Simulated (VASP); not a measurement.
Rh:

```
CELL_PARAMETERS angstrom
0.00000 1.89785 1.89785
1.89785 0.00000 1.89785
1.89785 1.89785 0.00000
ATOMIC_POSITIONS crystal
Rh 0.00000 0.00000 0.00000
```

- Program: VASP 6.6.1
- Task: relaxation of cell and atoms
- Functional: PBE
- Potentials or basis: VASP PAW PBE potentials, release 64 (Rh_pv)
- Cutoff: 500 eV
- k mesh: 14 × 14 × 14
- Occupations: fermi-dirac, width 0.1 eV
- Spin: no spin polarisation

At the start: pressure 7.9 GPa; volume 13.67 Å³/atom.

How do energy, volume and symmetry change on relaxing?

Over 4 steps the energy falls by 9.7 meV/atom and the volume is 14.08 Å³/atom (+3.0 %); space group Fm-3m (No. 225, to 0.1 Å) before and after.

The path:
```csv
step,energy change (eV),largest force (eV/Å),pressure (GPa),volume (Å³)
1,0.0000,0.0000,7.94,13.67
2,0.0376,0.0000,-14.37,15.06
3,-0.0097,0.0000,-0.17,14.08
4,-0.0097,0.0000,-0.01,14.08
```

Final structure:
```
Rh
1.0
     0.00000    1.91634    1.91634
     1.91634    0.00000    1.91634
     1.91634    1.91634    0.00000
Rh
1
Direct
  0.00000 0.00000 0.00000
```

Run time: the PBE cell relaxation behind this took 36 s (wall time) on one MPI rank of AMD EPYC 7R43 (Zen 3). Launch command: `mpirun -np 1 vasp_std > vasp.out`. The host was shared with other jobs, which can slow a run.
